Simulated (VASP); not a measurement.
# Ga3As3O in VASP: further runs

The runs below take Ga3As3O through single point, with PBE.

All numbers are computed with VASP 6.6.1; they aren't measurements. Logs are shortened: lines on timing, memory, paths and dates and some standing lists are left out, and cuts for length are marked.

### 1 The cell of the first run

The cell holds a slab with vacuum, 7 atoms: a = 4.063 Å, b = 5.746 Å, c = 19.892 Å, α = 90.00°, β = 90.00°, γ = 90.00°.

### 2 Single point, PBE, collinear spin, ferromagnetic start

The input, INCAR:

```
ALGO = Normal
DIPOL = 0.5 0.5 0.317
EDIFF = 1E-6
ENCUT = 520
GGA = PE
GGA_COMPAT = False
IDIPOL = 3
ISIF = 2
ISMEAR = 0
ISPIN = 2
LASPH = True
LCHARG = False
LDIPOL = True
LORBIT = 11
LREAL = False
LWAVE = False
MAGMOM = 0 0 0 0 0 0 2
NBANDS = 43
NELM = 200
NELMDL = -8
PREC = Accurate
SIGMA = 0.05
```

The input, KPOINTS:

```
k-points
0
Gamma
  7 5 1
```

The input, POSCAR:

```
Ga3As3O
1.0
    4.0629609251      0.0000000000      0.0000000000
    0.0000000000      5.7458944437      0.0000000000
    0.0000000000      0.0000000000     19.8924416078
Ga As O
3 3 1
Direct
    0.5000000000      0.5000000000      0.2010813996
    0.0000000000      0.0635976529      0.3146195102
    0.5000000000      0.4877931194      0.3796180525
    0.0000000000      0.2500000000      0.2010813996
    0.5000000000      0.8095618192      0.2945553866
    0.0000000000      0.2894088168      0.4218909761
    0.0000000000      0.9560754834      0.4091453989
```

Potentials or basis: VASP PAW PBE potentials, release 64 (Ga_d, As, O).

Started as:

```bash
cat potpaw_PBE.64/Ga_d/POTCAR potpaw_PBE.64/As/POTCAR potpaw_PBE.64/O/POTCAR > POTCAR
mpirun -np 1 vasp_std > vasp.out
```

OUTCAR:

```text
EDIFF = 1E-6
   ENCUT = 520
   GGA = PE
   ISIF = 2
   ISMEAR = 0
   ISPIN = 2
   LASPH = True
   LORBIT = 11
   LREAL = False
   NELM = 200
   NELMDL = -8
   PREC = Accurate

 ion  position               nearest neighbor table
   1  0.500  0.500  0.201-   4 2.49   4 2.49   5 2.57
   2  0.000  0.064  0.315-   7 1.98   6 2.50   4 2.50   5 2.53   5 2.53
   3  0.500  0.488  0.380-   6 2.48   6 2.48   5 2.51
   4  0.000  0.250  0.201-   1 2.49   1 2.49   2 2.50
   5  0.500  0.810  0.295-   3 2.51   2 2.53   2 2.53   1 2.57
   6  0.000  0.289  0.422-   7 1.93   3 2.48   3 2.48   2 2.50
   7  0.000  0.956  0.409-   6 1.93   2 1.98

  LATTYP: Found a simple orthorhombic cell.
 ALAT       =     4.0629609251
 B/A-ratio  =     1.4142135624
 C/A-ratio  =     4.8960455132

  Lattice vectors:

 A1 = (   4.0629609251,   0.0000000000,   0.0000000000)
 A2 = (   0.0000000000,   5.7458944437,   0.0000000000)
 A3 = (   0.0000000000,   0.0000000000,  19.8924416078)

Analysis of symmetry for initial positions (statically):
=====================================================================
 Subroutine PRICEL returns:
 Original cell was already a primitive cell.

 Routine SETGRP: Setting up the symmetry group for a
 simple orthorhombic supercell.

 Subroutine GETGRP returns: Found  2 space group operations
 (whereof  2 operations were pure point group operations)
 out of a pool of  8 trial point group operations.

The static configuration has the point symmetry C_1h.

Analysis of symmetry for dynamics (positions and initial velocities):
=====================================================================
 Subroutine PRICEL returns:
 Original cell was already a primitive cell.

 Routine SETGRP: Setting up the symmetry group for a
 simple orthorhombic supercell.

 Subroutine GETGRP returns: Found  2 space group operations
 (whereof  2 operations were pure point group operations)
 out of a pool of  8 trial point group operations.

The dynamic configuration has the point symmetry C_1h.

Analysis of structural, dynamic, and magnetic symmetry:
=====================================================================
 Subroutine PRICEL returns:
 Original cell was already a primitive cell.

 Routine SETGRP: Setting up the symmetry group for a
 simple orthorhombic supercell.

 Subroutine GETGRP returns: Found  2 space group operations
 (whereof  2 operations were pure point group operations)
 out of a pool of  8 trial point group operations.

The overall configuration has the point symmetry C_1h.

 Subroutine INISYM returns: Found  2 space group operations
 (whereof  2 operations are pure point group operations),
 and found     1 'primitive' translations

----------------------------------------------------------------------------------------

                                     Primitive cell

  volume of cell :     464.3959

  direct lattice vectors                    reciprocal lattice vectors
     4.062960925  0.000000000  0.000000000     0.246125921  0.000000000  0.000000000
     0.000000000  5.745894444  0.000000000     0.000000000  0.174037308  0.000000000
     0.000000000  0.000000000 19.892441608     0.000000000  0.000000000  0.050270350

  length of vectors
     4.062960925  5.745894444 19.892441608     0.246125921  0.174037308  0.050270350

  position of ions in fractional coordinates (direct lattice)
     0.500000000  0.500000000  0.201081400
     0.000000000  0.063597653  0.314619510
     0.500000000  0.487793119  0.379618052
     0.000000000  0.250000000  0.201081400
     0.500000000  0.809561819  0.294555387
     0.000000000  0.289408817  0.421890976
     0.000000000  0.956075483  0.409145399

  ion indices of the primitive-cell ions
   primitive index   ion index
                 1           1
                 2           2
                 3           3
                 4           4
[... 39 lines left out ...]
  0.428571  0.200000  0.000000      4.000000
  0.000000  0.400000  0.000000      2.000000
  0.142857  0.400000  0.000000      4.000000
  0.285714  0.400000  0.000000      4.000000
  0.428571  0.400000  0.000000      4.000000
   k-points           NKPTS =     12   k-points in BZ     NKDIM =     12   number of bands    NBANDS=     43
   number of dos      NEDOS =    301   number of ions     NIONS =      7
   total plane-waves  NPLWV = 216000
   dimension x,y,z NGX =    30 NGY =   48 NGZ =  150
   dimension x,y,z NGXF=    60 NGYF=   96 NGZF=  300
   ions per type =               3   3   1
   NGX,Y,Z   is equivalent  to a cutoff of  12.28, 13.89, 12.54 a.u.
   NGXF,Y,Z  is equivalent  to a cutoff of  24.55, 27.78, 25.07 a.u.
 SYSTEM =  unknown system
   PREC   = accura    normal or accurate (medium, high low for compatibility)
   ISTART =      0    job   : 0-new  1-cont  2-samecut
   ICHARG =      2    charge: 1-file 2-atom 10-const
   ISPIN  =      2    spin polarized calculation?
   LNONCOLLINEAR =      F non collinear calculations
   LSORBIT =      F    spin-orbit coupling
   LASPH  =      T    aspherical Exc in radial PAW
   ENCUT  =  520.0 eV  38.22 Ry    6.18 a.u.   7.55 10.68 36.99*2*pi/ulx,y,z
   NELM   =    200;   NELMIN=  2; NELMDL= -8     # of ELM steps
   EDIFF  = 0.1E-05   stopping-criterion for ELM
   LREAL  =      F    real-space projection
[... 7 lines left out ...]
   TEBEG  =    0.0;   TEEND  =   0.0 temperature during run
   PSTRESS=    0.0 pullay stress
   NELECT =      60.0000    total number of electrons
   NUPDOWN=      -1.0000    fix difference up-down
   EMIN   =  10.00;   EMAX   =-10.00  energy-range for DOS
   EFERMI =   0.00;   METHOD = LEGACY
   ISMEAR =     0;   SIGMA  =   0.05  broadening in eV -4-tet -1-fermi 0-gaus
   EFERMI_NEDOS =   21; number of points for ismear=-14 and -15
   IALGO  =     38    algorithm
   IMIX   =      4    mixing-type and parameters
     AMIX     =   0.40;   BMIX     =  1.00
     AMIX_MAG =   1.60;   BMIX_MAG =  1.00
  volume/ion in A,a.u.               =      66.34       447.70
  Fermi-wavevector in a.u.,A,eV,Ry     =   0.827616  1.563968  9.319297  0.684949
  Thomas-Fermi vector in A             =   1.939851
   LORBIT       =     11    0 simple, 1 ext, 2 COOP (PROOUT), +10 PAW based schemes
   GGA     = PE    functional components
   LHFCALC =     F    Hartree Fock is set to
   AEXX    =    0.0000 exact exchange contribution
   IVDW    =     0    specifies the selected vdW correction
   LEPSILON=     F    determine dielectric tensor
   LRPA    =     F    only Hartree local field effects (RPA)
 spin polarized calculation
 Gauss-broadening in eV      SIGMA  =   0.05
  energy-cutoff  :      520.00
  volume of cell :      464.40
 maximum number of plane-waves:     12539
 NGX is ok and might be reduce to    30

 dipolmoment           0.000000      0.000000     -0.020914 electrons x Angstroem

 number of electron      60.0000037 magnetization       0.0003077

 number of electron      60.0000037 magnetization      -0.0000040

 dipolmoment           0.000000      0.000000      0.060155 electrons x Angstroem

 Free energy of the ion-electron system (eV)
  ---------------------------------------------------
  ext. energy  EPLUGINS =         0.00000000
  ---------------------------------------------------
  free energy    TOTEN  =       -27.83394891 eV

  energy without entropy =      -27.83310644  energy(sigma->0) =      -27.83352767

 E-fermi :  -2.2001     XC(G=0):  -3.7468

 val. band max:       -2.2482212823   @ k =   0.0000   0.0000   0.0000
 cond. band min:      -2.1423028748   @ k =   0.0000   0.2000   0.0000
 fundamental gap:      0.1059184075
 Fermi energy:        -2.2000712149

 spin component 1

 k-point     1 :       0.0000    0.0000    0.0000
  band No.  band energies     occupation
      1     -20.5176      1.00000
      2     -17.5161      1.00000
      3     -17.4280      1.00000
      4     -17.4220      1.00000
      5     -17.3780      1.00000
      6     -17.3650      1.00000
[... 529 lines left out ...]
     41       4.4981      0.00000
     42       4.5775      0.00000
 Fermi energy:        -2.2000712149

 spin component 2

 k-point     1 :       0.0000    0.0000    0.0000
  band No.  band energies     occupation
      1     -20.5176      1.00000
      2     -17.5161      1.00000
      3     -17.4280      1.00000
      4     -17.4220      1.00000
      5     -17.3780      1.00000
      6     -17.3650      1.00000
[... 529 lines left out ...]
     41       4.4971      0.00000
     42       4.5764      0.00000
 [bands above 42 left out]

------------------------ aborting loop because EDIFF is reached ----------------------------------------

 vacuum level on the upper side and lower side of the slab       (xc-potential included)         0.229        -0.225

  FORCE on cell =-STRESS in cart. coord.  units (eV):
  Direction    XX          YY          ZZ          XY          YZ          ZX
  --------------------------------------------------------------------------------------
  -------------------------------------------------------------------------------------
  Total        0.6140751     -5.7679206      2.7880693      0.0000000      1.8969294      0.0000000
  in kB        2.1185744    -19.8994683      9.6189080      0.0000000      6.5444533      0.0000000
  external PRESSURE =      -2.7206620 kB  Pullay stress =       0.0000000 kB

 VOLUME and BASIS-vectors are now :
 -----------------------------------------------------------------------------
  energy-cutoff  :      520.00
  volume of cell :      464.40
      direct lattice vectors                 reciprocal lattice vectors
     4.062960925  0.000000000  0.000000000     0.246125921  0.000000000  0.000000000
     0.000000000  5.745894444  0.000000000     0.000000000  0.174037308  0.000000000
     0.000000000  0.000000000 19.892441608     0.000000000  0.000000000  0.050270350

 POSITION                                       TOTAL-FORCE (eV/Angst)
 -----------------------------------------------------------------------------------
      2.03148      2.87295      4.00000         0.000000     -0.327085      0.970217
      0.00000      0.36543      6.25855         0.000000     -1.202645     -0.450137
      2.03148      2.80281      7.55153         0.000000     -0.061205     -0.618867
      0.00000      1.43647      4.00000         0.000000      0.388867     -1.007563
      2.03148      4.65166      5.85943         0.000000     -0.002735     -0.464664
      0.00000      1.66291      8.39244         0.000000     -0.589196      1.540916
      0.00000      5.49351      8.13890         0.000000      1.793999      0.030099
 -----------------------------------------------------------------------------------
    total drift:                                0.000000      0.000999      0.000190

  FREE ENERGIE OF THE ION-ELECTRON SYSTEM (eV)
  ---------------------------------------------------
  free  energy   TOTEN  =       -27.8339489067 eV

  energy  without entropy=      -27.8331064429  energy(sigma->0) =      -27.83352767

 vacuum level on the upper side and lower side of the slab         2.921         2.454

 total charge

# of ion       s       p       d       tot
------------------------------------------
    1        0.965   0.594   9.963  11.522
    2        0.849   0.735  10.052  11.636
    3        0.973   0.603   9.965  11.541
    4        1.265   1.454   0.023   2.742
    5        1.242   1.488   0.026   2.757
    6        1.252   1.415   0.067   2.733
    7        1.596   3.295   0.000   4.891
--------------------------------------------------
tot          8.143   9.584  30.096  47.823

 magnetization (x)

# of ion       s       p       d       tot
------------------------------------------
    1        0.000  -0.000   0.000  -0.000
    2        0.000   0.000  -0.000   0.000
    3       -0.000   0.000  -0.000   0.000
    4       -0.000   0.000   0.000   0.000
    5       -0.000   0.000   0.000   0.000
    6       -0.000  -0.000  -0.000  -0.000
    7        0.000  -0.000   0.000  -0.000
--------------------------------------------------
tot         -0.000  -0.000  -0.000  -0.000
```

It took 14 min on 1 thread of Intel Xeon 6975P-C (Granite Rapids), shared host; peak memory 0.83 GiB.

Results:

- Free energy: -27.8339 eV
- Largest force: 1.794 eV/Å
- Band gap on the k mesh: 0.11 eV (least direct gap 0.19 eV)
- Net moment: 0.00 μB per cell
- Valence electrons inside the program's atomic spheres: Ga 11.52, 11.64, 11.54; As 2.74, 2.76, 2.73; O 4.89

Forces in eV/Å, atoms in the order of the input:
```
Ga   0.000 -0.327  0.970
Ga   0.000 -1.203 -0.450
Ga   0.000 -0.061 -0.619
As   0.000  0.389 -1.008
As   0.000 -0.003 -0.465
As   0.000 -0.589  1.541
O    0.000  1.794  0.030
```

### 3 Single point, PBE, collinear spin, ferromagnetic start

The input, INCAR:

```
SYSTEM = Ga3As3O
  PREC = Accurate
  ENCUT = 520
  EDIFF = 1E-6
  ISMEAR = 0
  SIGMA = 0.05
  LREAL = .FALSE.
  LASPH = .TRUE.
  NELM = 200
  ALGO = Normal
  ISIF = 2
  LWAVE = .FALSE.
  LCHARG = .TRUE.
  ISPIN = 2
  MAGMOM = 0 0 0 0 0 0 2
  LORBIT = 11
  LDIPOL = .TRUE.
  IDIPOL = 3
  DIPOL = 0.5 0.5 0.325
  GGA = PE
  LELF = .TRUE.
  LVHAR = .TRUE.
  LVACPOTAV = .TRUE.
  NBANDS = 43
  GGA_COMPAT = .FALSE.
  NELMDL = -8
```

The input, KPOINTS:

```
regular mesh
0
G
  7 5 1
  0 0 0
```

POSCAR: that of step 2 with these lines changed.

```diff
@@ -14,2 +14,2 @@
     0.0000000000      0.2894088168      0.4218909761
-    0.0000000000      0.9560754834      0.4091453989
+    0.5000000000      0.6227421501      0.4623283555
```

Potentials or basis: VASP PAW PBE potentials, release 64 (Ga_d, As, O).

Started as:

```bash
cat potpaw_PBE.64/Ga_d/POTCAR potpaw_PBE.64/As/POTCAR potpaw_PBE.64/O/POTCAR > POTCAR
mpirun -np 1 vasp_std > vasp.out
```

OUTCAR:

```text
SYSTEM = Ga3As3O
   PREC = Accurate
   ENCUT = 520
   EDIFF = 1E-6
   ISMEAR = 0
   LREAL = .FALSE.
   LASPH = .TRUE.
   NELM = 200
   ISIF = 2
   ISPIN = 2
   LORBIT = 11
   GGA = PE
   NELMDL = -8

 ion  position               nearest neighbor table
   1  0.500  0.500  0.201-   4 2.49   4 2.49   5 2.57
   2  0.000  0.064  0.315-   6 2.50   4 2.50   5 2.53   5 2.53
   3  0.500  0.488  0.380-   7 1.82   6 2.48   6 2.48   5 2.51
   4  0.000  0.250  0.201-   1 2.49   1 2.49   2 2.50
   5  0.500  0.810  0.295-   3 2.51   2 2.53   2 2.53   1 2.57
   6  0.000  0.289  0.422-   3 2.48   3 2.48   2 2.50
   7  0.500  0.623  0.462-   3 1.82

  LATTYP: Found a simple orthorhombic cell.
 ALAT       =     4.0629609251
 B/A-ratio  =     1.4142135624
 C/A-ratio  =     4.8960455132

  Lattice vectors:

[... 1309 lines left out ...]
      0.00000      1.43647      4.00000         0.000000      0.396824     -0.982646
      2.03148      4.65166      5.85943         0.000000     -0.160561     -0.401843
      0.00000      1.66291      8.39244         0.000000     -0.788748      0.415625
      2.03148      3.57821      9.19684         0.000000      0.037729      0.069281
 -----------------------------------------------------------------------------------
    total drift:                                0.000000      0.000789     -0.000372

  FREE ENERGIE OF THE ION-ELECTRON SYSTEM (eV)
  ---------------------------------------------------
  free  energy   TOTEN  =       -26.6755901297 eV

  energy  without entropy=      -26.6709478228  energy(sigma->0) =      -26.67326898

 vacuum level on the upper side and lower side of the slab         3.981         1.753

 total charge

# of ion       s       p       d       tot
------------------------------------------
    1        0.969   0.586   9.962  11.517
    2        0.904   0.710   9.983  11.596
    3        0.883   0.807  10.055  11.745
    4        1.260   1.461   0.022   2.743
    5        1.240   1.482   0.026   2.748
    6        1.310   1.348   0.028   2.687
    7        1.605   3.185   0.000   4.789
--------------------------------------------------
tot          8.171   9.578  30.076  47.825

 magnetization (x)

# of ion       s       p       d       tot
------------------------------------------
    1       -0.001   0.013   0.002   0.014
    2        0.005   0.027   0.005   0.037
    3       -0.011   0.001   0.022   0.012
    4        0.002   0.039   0.000   0.041
    5        0.001   0.056   0.000   0.057
    6        0.007   0.221   0.004   0.232
    7        0.009   0.761   0.000   0.770
--------------------------------------------------
tot          0.012   1.118   0.034   1.164
```

Run time: 20 min. Hardware: 1 thread of Oxide Virtual Turin-like, shared host; peak memory 0.82 GiB.

What came out:

```
Free energy                                           : -26.6756 eV
Largest force                                         : 1.083 eV/Å
Net moment                                            : 1.69 μB per cell
Site moments                                          : Ga +0.01, +0.04 (each value once); As +0.04, +0.06, +0.23; O +0.77 μB
Valence electrons inside the program's atomic spheres : Ga 11.52, 11.60, 11.74; As 2.74, 2.75, 2.69; O 4.79
```

Forces in eV/Å, atoms in the order of the input:
```
Ga   0.000 -0.279  1.047
Ga   0.000  0.072 -0.004
Ga   0.000  0.721 -0.143
As   0.000  0.397 -0.983
As   0.000 -0.161 -0.402
As   0.000 -0.789  0.416
O    0.000  0.038  0.069
```
